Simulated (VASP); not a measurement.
Input of a VASP 6.6.1 run:

File INCAR:

```
SYSTEM = Ta2SiO3
ALGO = Normal
EDIFF = 1E-6
ENCUT = 600
GGA = PE
GGA_COMPAT = .False.
ISIF = 2
ISMEAR = 0
LASPH = .True.
LCHARG = .False.
LREAL = .False.
LWAVE = .False.
NBANDS = 31
NELM = 120
PREC = Accurate
SIGMA = 0.15
```

The input KPOINTS:

```
k-points
0
Gamma
  4 4 2
  0 0 0
```

POSCAR

```
Ta2SiO3
1.0
    2.4897976745     -2.5047486724      0.0000000000
    2.4897976745      2.5047486724      0.0000000000
    0.0000000000      0.0000000000      5.8549498722
Ta Si O
2 1 3
Direct
    0.0000000000      0.0000000000      0.2342668462
    0.0000000000      0.0000000000      0.7657331538
    0.5000000000      0.5000000000      0.0000000000
    0.0000000000      0.5000000000      0.5000000000
    0.5000000000      0.0000000000      0.5000000000
    0.5000000000      0.5000000000      0.5000000000
```

Potentials or basis: VASP PAW PBE potentials, release 64 (Ta_pv, Si, O).

The run is started by

```sh
$ cat potpaw_PBE.64/Ta_pv/POTCAR potpaw_PBE.64/Si/POTCAR potpaw_PBE.64/O/POTCAR > POTCAR
$ mpirun -np 1 vasp_std > vasp.out
```

(1) Estimate the band gap on the k mesh.

(2) Predict the pressure.

(3) What does it give for the largest force?

## Answers

(1) zero (bands 22 and 23 overlap by 1.51 eV).

(2) 0.1 GPa.

(3) 0.043 eV/Å.

Caveat: the k points lie up to 0.54 Å⁻¹ apart, too coarse for converged energies and pressures of a metal; spin-orbit coupling is left out, which moves the levels of the heavy elements.

Time and hardware: the PBE single point behind this (6 atoms in its input) took 36 s of wall time on one MPI rank of Intel Xeon 8481C. The host was shared, so the time is rough.
